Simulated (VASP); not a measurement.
Set up this calculation in VASP 6.6.1, as the native input.

| Quantity | Value |
| --- | --- |
| Task | single point |
| Functional | LDA |
| Potentials or basis | VASP PAW LDA potentials, release 64 (Al, Ni) |
| Cutoff | 520 eV |
| k mesh | 14 × 14 × 14 |
| Occupations | gaussian, width 0.15 eV |
| Spin | collinear spin, ferromagnetic start |
| Starting moments | [0.0, 0.25, 0.25, 0.25] μB |
| Fixed moment | 0.75 μB |
| Dipole correction | no |
| Further INCAR settings | ALGO = Normal; EDIFF = 1e-06; NBANDS = 28 |

The structure of AlNi3 lies in POSCAR:

```
AlNi3
1.0
    0.0000000000      2.9247193341      2.9247193341
    2.9247193341      0.0000000000      2.9247193341
    2.9247193341      2.9247193341      0.0000000000
Al Ni
1 3
Direct
    0.5000000000      0.5000000000      0.5000000000
    0.2500000000      0.2500000000      0.2500000000
    0.0000000000      0.0000000000      0.0000000000
    0.7500000000      0.7500000000      0.7500000000
```

One way to write it, as run:

INCAR

```
PREC     = Accurate       # precision mode
ENCUT    = 520            # plane-wave cutoff, eV
EDIFF    = 1E-6           # SCF threshold, eV
ISMEAR   = 0              # smearing method
SIGMA    = 0.15           # smearing width, eV
LREAL    = False          # projectors in reciprocal space
LASPH    = True           # aspherical terms in the spheres
NELM     = 150            # most SCF steps
ALGO     = Normal         # electronic algorithm
ISIF     = 2              # what is computed and relaxed
LWAVE    = False          # write WAVECAR
LCHARG   = True           # write CHGCAR
ISPIN    = 2              # spin polarisation
MAGMOM   = 0 0.25 0.25 0.25 # initial moments
LORBIT   = 11             # projections on sites
NUPDOWN  = 0.75           # fixed moment
LMAXMIX  = 4              # l up to which the mixer works
LELF     = True           # ELF
LVHAR    = True         
NBANDS   = 28             # bands
```

KPOINTS

```
regular mesh
0
Gamma
  14 14 14
```

Potentials or basis: VASP PAW LDA potentials, release 64 (Al, Ni).

Command:

```bash
$ cat potpaw_LDA.64/Al/POTCAR potpaw_LDA.64/Ni/POTCAR > POTCAR
$ mpirun -np 1 vasp_std > vasp.out
```

It gave:

* Pressure: -24.0 GPa
* Net moment: 0.75 μB per cell
* Site moments: Al +0.00; Ni +0.21, +0.31 (each value once) μB
* Valence electrons inside the program's atomic spheres: Al 0.77; Ni 9.27, 9.21 (each value once)

Caveat: the cell stands under tension; the total moment is fixed, so each spin has its own Fermi level and the state may be an excited one.

It took 3 min on 1 thread of AMD EPYC 9R45 96-Core Processor (Zen 5) (shared host), peak memory 0.28 GiB.
